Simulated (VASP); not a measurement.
A run of VASP 6.6.1 is set up as follows.

The input INCAR:

```
PREC = Accurate
ENCUT = 520
EDIFF = 1E-6
ISMEAR = 0
SIGMA = 0.1
LREAL = F
LASPH = T
NELM = 150
ALGO = Normal
ISIF = 2
LWAVE = F
LCHARG = F
ISPIN = 2
MAGMOM = 2 2 0 0
LORBIT = 11
LMAXMIX = 4
LDAU = T
LDAUTYPE = 2
LDAUL = 2 -1
LDAUU = 4.38 0
LDAUJ = 0 0
LDAUPRINT = 1
GGA = PE
NBANDS = 32
```

Contents of KPOINTS:

```
regular mesh
0
Gamma
  12 12 6
```

POSCAR

```
MoS
1.0
    3.8164719870     -0.0000000001      0.0000000000
   -1.9082359934      3.3051616936      0.0000000000
    0.0000000000      0.0000000000      6.6447851839
Mo S
2 2
Direct
    0.0000000000      0.0000000000      0.0000000000
    0.0000000000      0.0000000000      0.5000000000
    0.3333333333      0.6666666667      0.2500000000
    0.6666666667      0.3333333333      0.7500000000
```

Potentials or basis: VASP PAW PBE potentials, release 64 (Mo_sv, S).

Run with:

```bash
$ cat potpaw_PBE.64/Mo_sv/POTCAR potpaw_PBE.64/S/POTCAR > POTCAR
$ mpirun -np 1 vasp_std > vasp.out
```

Problem. What does it give for the net moment?

Solution. 7.92 μB per cell.

Problem. Predict the pressure.

Solution. -1.9 GPa.

Problem. What does it give for the site moments?

Solution. Mo +3.56; S -0.11 μB.

Stress tensor (GPa, compression positive):
```
-1.82  0.00  0.00
 0.00 -1.82  0.00
 0.00  0.00 -1.96
```

Cost: the PBE+U single point behind this (4 atoms in its input) needed 5.3 min of wall time on one MPI rank of Intel Xeon (Emerald Rapids). The host was shared with other jobs.
